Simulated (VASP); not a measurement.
Write the native input for VASP 6.6.1 that does the following.

* Task: electric field gradients
* Functional: PBEsol
* Potentials or basis: VASP PAW PBE potentials, release 64 (C)
* Cutoff: 520 eV
* k mesh: 16 × 16 × 16
* Occupations: fermi-dirac, width 0.03 eV
* Spin: no spin polarisation
* Dipole correction: no
* Further INCAR settings: ALGO = Normal; EDIFF = 1e-08; NBANDS = 8

The structure of C lies in POSCAR:

```
C
1.0
    0.0000000000      1.5221091981      1.5221091981
    1.5221091981      0.0000000000      1.5221091981
    1.5221091981      1.5221091981      0.0000000000
C
1
Direct
    0.0000000000      0.0000000000      0.0000000000
```

This cell differs from its parent crystal: functional pbesol, volume scaled by 0.96.

One way to write it, as run:

INCAR

```
PREC = Accurate ; ENCUT = 520
EDIFF = 1E-8 ; ISMEAR = -1
SIGMA = 0.03 ; LREAL = F
LASPH = T ; NELM = 120
ALGO = Normal ; ISIF = 2
LWAVE = F ; LCHARG = F
GGA = PS ; LEFG = T
NBANDS = 8 ; GGA_COMPAT = F
```

KPOINTS

```
Automatic mesh
0
Gamma
  16 16 16
```

Potentials or basis: VASP PAW PBE potentials, release 64 (C).

Launch:

```bash
$ cat potpaw_PBE.64/C/POTCAR > POTCAR
$ mpirun -np 1 vasp_std > vasp.out
```

Results of the run:

The pressure is 0.0 GPa and the band gap on the k mesh is zero (band 2 reaches 16.39 eV, above the bottom of band 3 at 4.37 eV).

Caveat: without QUAD_EFG the Cq values of the log hold for a quadrupole moment of 1 mb, not for the nuclei; the PAW data sets were made with another functional, which shifts forces and pressure a little.

Run time: 3.5 s on 1 thread of AMD EPYC 9R45 96-Core Processor (Zen 5), with other jobs on the host, peak memory 0.08 GiB.
